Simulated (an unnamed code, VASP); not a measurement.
## Al in VASP and in the unnamed code

```
CELL_PARAMETERS angstrom
-2.65458 2.65458 3.70749
2.65458 -2.65458 3.70749
2.65458 2.65458 -3.70749
ATOMIC_POSITIONS crystal
Al 0.50000 0.50000 0.00000
Al 0.25000 0.75000 0.50000
Al 0.87501 0.62500 0.75001
Al 0.87499 0.12500 0.24999
Al 0.37500 0.12499 0.24999
Al 0.87500 0.12501 0.75001
```

Alike in both runs: functional PBE; k mesh 6 × 6 × 6; occupations gaussian, width 0.1 eV; no spin polarisation.

The unnamed code relaxed the structure, and its values are those at the end. VASP's run is a single point on that final structure, the one shown.

|  | VASP | unnamed code |
| --- | --- | --- |
| version | VASP 6.6.1 | unnamed code |
| potentials or method | VASP PAW PBE potentials, release 64 (Al) | scalar-relativistic, plane waves, PAW |
| plane-wave cutoff (eV) | 520 | 420 |
| valence electrons in the cell | 18 | 18 |

|  | VASP | unnamed code | unnamed code less VASP |
| --- | --- | --- | --- |
| gap on the k mesh at the Fermi level (eV) | none | none | - |
| pressure (GPa) | 0.0 | 0.0 | +0.02 |

A gap of «none» marks a metal or a gap that the smearing closes.

Run times:

|  | VASP | unnamed code |
| --- | --- | --- |
| wall time | not given | 229 s |
| run on | 1 core | 1 thread |
| processor | AMD EPYC 7R43 (Zen 3) | Intel Xeon at 2.5 GHz (Skylake/Cascade Lake) |
| launch command | `mpirun -np 1 vasp_std > vasp.out` | `dft run input.yaml --threads 1 --pin off --max-ram 2560MiB --backend cpu --events-out ev --progress --plain --runs-dir out` |

Each time is that of a single run on a shared host, so it is rough. The unnamed code's time covers its whole relaxation, of 19 steps. The unnamed code was a development build.
